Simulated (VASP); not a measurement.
# MnS in VASP: single point with PBEsol

Aim: the single point of MnS with PBEsol.

Program: VASP 6.6.1. These are calculated values, not measurements. Logs are shortened: lines on timing, memory, paths and dates and some standing lists are left out, and cuts for length are marked.

### 1 The cell of the first run

The typed cell holds 2 atoms: a = 3.868 Å, b = 3.868 Å, c = 3.856 Å, α = 120.11°, β = 59.89°, γ = 120.00°.

### 2 Single point, PBEsol, collinear spin, ferromagnetic start

INCAR

```
SYSTEM = MnS
PREC = Accurate ; ENCUT = 500
EDIFF = 1E-6 ; ISMEAR = 0
SIGMA = 0.1 ; LREAL = .FALSE.
LASPH = .TRUE. ; NELM = 200
ALGO = Normal ; ISIF = 2
LWAVE = .FALSE. ; LCHARG = .TRUE.
ISPIN = 2 ; MAGMOM = 4.29 0
LORBIT = 11 ; LMAXMIX = 4
GGA = PS ; LELF = .TRUE.
LVHAR = .TRUE. ; NBANDS = 20
ISYM = 0 ; GGA_COMPAT = .FALSE.
```

KPOINTS

```
regular mesh
0
G
  9 9 11
  0 0 0
```

POSCAR

```
MnS
1.0
    3.8681183836      0.0000000002     -0.0000583321
   -1.9340591916      3.3498887852      0.0000583321
    1.9340116878     -1.1166021686      3.1428996644
Mn S
1 1
Direct
    0.0003963309     -0.0003963309     -0.0011481252
    0.7496036691      0.2503963309      0.7511481252
```

Potentials or basis: VASP PAW PBE potentials, release 64 (Mn_pv, S).

Command:

```bash
$ cat potpaw_PBE.64/Mn_pv/POTCAR potpaw_PBE.64/S/POTCAR > POTCAR
$ mpirun -np 1 vasp_std > vasp.out
```

OUTCAR:

```text
SYSTEM = MnS
   PREC = Accurate
   ENCUT = 500
   EDIFF = 1E-6
   ISMEAR = 0
   LREAL = .FALSE.
   LASPH = .TRUE.
   NELM = 200
   ISIF = 2
   ISPIN = 2
   LORBIT = 11
   GGA = PS
   ISYM = 0

 ion  position               nearest neighbor table
   1  0.000  1.000  0.999-   2 2.36   2 2.36   2 2.36   2 2.37
   2  0.750  0.250  0.751-   1 2.36   1 2.36   1 2.36   1 2.37

IMPORTANT INFORMATION: All symmetrisations will be switched off!
NOSYMM: (Re-)initialisation of all symmetry stuff for point group C_1.

----------------------------------------------------------------------------------------

                                     Primitive cell

  volume of cell :      40.7255

  direct lattice vectors                    reciprocal lattice vectors
     3.868118384  0.000000000 -0.000058332     0.258522029  0.149259610 -0.106055254
    -1.934059192  3.349888785  0.000058332     0.000001599  0.298516450  0.106055254
     1.934011688 -1.116602169  3.142899664     0.000004798 -0.000002770  0.318173577

  length of vectors
     3.868118384  3.868118384  3.855518112     0.316796129  0.316796129  0.318173577

  position of ions in fractional coordinates (direct lattice)
     0.000396331  0.999603669  0.998851875
     0.749603669  0.250396331  0.751148125

  ion indices of the primitive-cell ions
   primitive index   ion index
                 1           1
                 2           2

----------------------------------------------------------------------------------------

 KPOINTS: regular mesh

Automatic generation of k-mesh.
 Grid dimensions read from file:
 generate k-points for:    9    9   11

 Generating k-lattice:

  Cartesian coordinates                     Fractional coordinates (reciprocal lattice)
     0.028724670  0.016584401 -0.011783917     0.111111111 -0.000000000  0.000000000
     0.000000178  0.033168494  0.011783917    -0.000000000  0.111111111  0.000000000
     0.000000436 -0.000000252  0.028924871     0.000000000 -0.000000000  0.090909091

  Length of vectors
     0.035199570  0.035199570  0.028924871

  Shift w.r.t. Gamma in fractional coordinates (k-lattice)
     0.000000000  0.000000000  0.000000000

 Subroutine IBZKPT returns following result:
 ===========================================

 Found    446 irreducible k-points:

 Following reciprocal coordinates:
            Coordinates               Weight
  0.000000  0.000000  0.000000      1.000000
  0.111111 -0.000000 -0.000000      2.000000
  0.000000  0.111111 -0.000000      2.000000
  0.222222 -0.000000  0.000000      2.000000
  0.000000  0.222222  0.000000      2.000000
  0.333333 -0.000000  0.000000      2.000000
[... 16 lines left out ...]
 -0.111111  0.111111 -0.000000      2.000000
  0.222222  0.222222  0.000000      2.000000
 [... further k-points ...]
   k-points           NKPTS =    446   k-points in BZ     NKDIM =    446   number of bands    NBANDS=     20
   number of dos      NEDOS =    301   number of ions     NIONS =      2
   total plane-waves  NPLWV =  21952
   dimension x,y,z NGX =    28 NGY =   28 NGZ =   28
   dimension x,y,z NGXF=    56 NGYF=   56 NGZF=   56
   ions per type =               1   1
   NGX,Y,Z   is equivalent  to a cutoff of  12.03, 12.03, 12.07 a.u.
   NGXF,Y,Z  is equivalent  to a cutoff of  24.07, 24.07, 24.15 a.u.
 SYSTEM =  MnS
   PREC   = accura    normal or accurate (medium, high low for compatibility)
   ISTART =      0    job   : 0-new  1-cont  2-samecut
   ICHARG =      2    charge: 1-file 2-atom 10-const
   ISPIN  =      2    spin polarized calculation?
   LNONCOLLINEAR =      F non collinear calculations
   LSORBIT =      F    spin-orbit coupling
   LASPH  =      T    aspherical Exc in radial PAW
   ENCUT  =  500.0 eV  36.75 Ry    6.06 a.u.   7.05  7.05  7.03*2*pi/ulx,y,z
   NELM   =    200;   NELMIN=  2; NELMDL= -5     # of ELM steps
   EDIFF  = 0.1E-05   stopping-criterion for ELM
   LREAL  =      F    real-space projection
   EDIFFG = 0.1E-04   stopping-criterion for IOM
   NSW    =      0    number of steps for IOM
   IBRION =     -1    ionic relax: 0-MD 1-quasi-New 2-CG
   NFREE  =      0    steps in history (QN), initial steepest desc. (CG)
   ISIF   =      2    stress and relaxation
   ISYM   =      0    0-nonsym 1-usesym 2-fastsym
   POTIM  = 0.5000    time-step for ionic-motion
   TEBEG  =    0.0;   TEEND  =   0.0 temperature during run
   PSTRESS=    0.0 pullay stress
   NELECT =      19.0000    total number of electrons
   NUPDOWN=      -1.0000    fix difference up-down
   EMIN   =  10.00;   EMAX   =-10.00  energy-range for DOS
   EFERMI =   0.00;   METHOD = LEGACY
   ISMEAR =     0;   SIGMA  =   0.10  broadening in eV -4-tet -1-fermi 0-gaus
   EFERMI_NEDOS =   21; number of points for ismear=-14 and -15
   IALGO  =     38    algorithm
   IMIX   =      4    mixing-type and parameters
     AMIX     =   0.40;   BMIX     =  1.00
     AMIX_MAG =   1.60;   BMIX_MAG =  1.00
  volume/ion in A,a.u.               =      20.36       137.41
  Fermi-wavevector in a.u.,A,eV,Ry     =   1.269708  2.399401 21.934763  1.612160
  Thomas-Fermi vector in A             =   2.402735
   LORBIT       =     11    0 simple, 1 ext, 2 COOP (PROOUT), +10 PAW based schemes
   GGA     = PS    functional components
   LHFCALC =     F    Hartree Fock is set to
   AEXX    =    0.0000 exact exchange contribution
   IVDW    =     0    specifies the selected vdW correction
   LEPSILON=     F    determine dielectric tensor
   LRPA    =     F    only Hartree local field effects (RPA)
 spin polarized calculation
 Gauss-broadening in eV      SIGMA  =   0.10
  energy-cutoff  :      500.00
  volume of cell :       40.73
 maximum number of plane-waves:      1044
   NGX = 15   NGY = 15   NGZ = 13

 number of electron      18.9999993 magnetization       4.5877335

 Free energy of the ion-electron system (eV)
  ---------------------------------------------------
  ext. energy  EPLUGINS =         0.00000000
  ---------------------------------------------------
  free energy    TOTEN  =       -14.77349834 eV

  energy without entropy =      -14.76669239  energy(sigma->0) =      -14.77009537

 E-fermi :   4.8780     XC(G=0):  -9.8996

 val. band max:        4.8751740853   @ k =   0.3333   0.2222   0.2727
 cond. band min:       4.8797249442   @ k =  -0.3333   0.0000   0.3636
 fundamental gap:      0.0045508589
 Fermi energy:         4.8780196321

 spin component 1

 k-point     1 :       0.0000    0.0000    0.0000
  band No.  band energies     occupation
      1     -45.4017      1.00000
      2     -45.4017      1.00000
      3     -45.4008      1.00000
      4      -9.2720      1.00000
      5      -0.0316      1.00000
      6      -0.0311      1.00000
[... 12 lines left out ...]
     19      17.4250      0.00000
     20      18.0118      0.00000

 k-point     2 :       0.1111   -0.0000   -0.0000
  band No.  band energies     occupation
      1     -45.4022      1.00000
      2     -45.4017      1.00000
      3     -45.4009      1.00000
      4      -9.1893      1.00000
      5      -0.1689      1.00000
      6       0.0023      1.00000
[... 12 lines left out ...]
     19      17.0572      0.00000
     20      18.6129      0.00000
[... 465 lines left out ...]
      3     -45.4011      1.00000
      4      -9.1615      1.00000
      5      -0.2111      1.00000
      6       0.0164      1.00000
[... 12 lines left out ...]
     19      18.1217      0.00000
     20      18.5205      0.00000

 k-point    24 :       0.2222    0.2222    0.0000
  band No.  band energies     occupation
      1     -45.4051      1.00000
      2     -45.4033      1.00000
      3     -45.4016      1.00000
      4      -8.6020      1.00000
      5      -0.6941      1.00000
      6      -0.0220      1.00000
[... 12 lines left out ...]
     19      18.4155      0.00000
     20      19.2999      0.00000

 [... further k-points ...]

 spin component 2

 k-point     1 :       0.0000    0.0000    0.0000
  band No.  band energies     occupation
      1     -41.1250      1.00000
      2     -41.1248      1.00000
      3     -41.1224      1.00000
      4      -8.9631      1.00000
      5       1.4307      1.00000
      6       1.4312      1.00000
[... 12 lines left out ...]
     19      18.1852      0.00000
     20      18.8660      0.00000

 k-point     2 :       0.1111   -0.0000   -0.0000
  band No.  band energies     occupation
      1     -41.1257      1.00000
      2     -41.1250      1.00000
      3     -41.1226      1.00000
      4      -8.8846      1.00000
      5       1.1499      1.00000
      6       1.4485      1.00000
[... 12 lines left out ...]
     19      17.7725      0.00000
     20      19.6277      0.00000
[... 465 lines left out ...]
      3     -41.1229      1.00000
      4      -8.8582      1.00000
      5       1.1197      1.00000
      6       1.4278      1.00000
[... 12 lines left out ...]
     19      18.7439      0.00000
     20      19.3910      0.00000

 k-point    24 :       0.2222    0.2222    0.0000
  band No.  band energies     occupation
      1     -41.1299      1.00000
      2     -41.1270      1.00000
      3     -41.1237      1.00000
      4      -8.3290      1.00000
      5       0.1077      1.00000
      6       1.0456      1.00000
[... 12 lines left out ...]
     19      19.3834      0.00000
     20      20.3188      0.00000

 [... further k-points ...]
[... 5 lines left out ...]
  --------------------------------------------------------------------------------------
  -------------------------------------------------------------------------------------
  Total       -0.0313496     -0.0309226      0.0318612      0.0003677      0.0000635     -0.0001096
  in kB       -1.2333232     -1.2165225      1.2534501      0.0144654      0.0024973     -0.0043112
  external PRESSURE =      -0.3987986 kB  Pullay stress =       0.0000000 kB

 VOLUME and BASIS-vectors are now :
 -----------------------------------------------------------------------------
  energy-cutoff  :      500.00
  volume of cell :       40.73
      direct lattice vectors                 reciprocal lattice vectors
     3.868118384  0.000000000 -0.000058332     0.258522029  0.149259610 -0.106055254
    -1.934059192  3.349888785  0.000058332     0.000001599  0.298516450  0.106055254
     1.934011688 -1.116602169  3.142899664     0.000004798 -0.000002770  0.318173577

 POSITION                                       TOTAL-FORCE (eV/Angst)
 -----------------------------------------------------------------------------------
      0.00003      2.23324      3.13935        -0.000019      0.000012     -0.000297
      3.86800      0.00007      2.36075         0.000019     -0.000012      0.000297
 -----------------------------------------------------------------------------------
    total drift:                               -0.000000     -0.000000     -0.000187

  FREE ENERGIE OF THE ION-ELECTRON SYSTEM (eV)
  ---------------------------------------------------
  free  energy   TOTEN  =       -14.7734983374 eV

  energy  without entropy=      -14.7666923930  energy(sigma->0) =      -14.77009537

 total charge

# of ion       s       p       d       tot
------------------------------------------
    1        0.278   6.243   4.944  11.465
    2        1.312   2.427   0.000   3.739
--------------------------------------------------
tot          1.589   8.670   4.944  15.204

 magnetization (x)

# of ion       s       p       d       tot
------------------------------------------
    1        0.047   0.068   3.975   4.090
    2        0.009   0.043   0.000   0.052
--------------------------------------------------
tot          0.056   0.111   3.975   4.142
```

It took 18 min on 1 thread of Intel Xeon 8259CL, shared host; peak memory 0.56 GiB.

Results:

| Item | Value |
| --- | --- |
| Free energy | -14.7735 eV |
| Pressure | 0.0 GPa |
| Net moment | 4.59 μB per cell |
| Site moments | Mn +4.09; S +0.05 μB |
| Valence electrons inside the program's atomic spheres | Mn 11.46; S 3.74 |

Levels at points of the mesh, in eV from the Fermi level:
Spin up:
```tsv
k point	band 9	band 10	band 11	band 12	band 13	band 14	band 15	band 16
(0.00, 0.00, 0.00)	-2.96	0.74	0.74	0.75	1.36	6.09	6.09	6.17
```
Spin down:
```tsv
k point	band 5	band 6	band 7	band 8	band 9	band 10
(0.00, 0.00, 0.00)	-3.45	-3.45	-3.42	0.85	0.85	2.17
```

Caveat: the PAW data sets were made with another functional, which shifts forces and pressure a little; a cell with one magnetic atom can't hold antiferromagnetic order, which such compounds often take; semilocal functionals often make such compounds metallic where correlation or magnetic order opens a gap, which also shifts bond lengths.
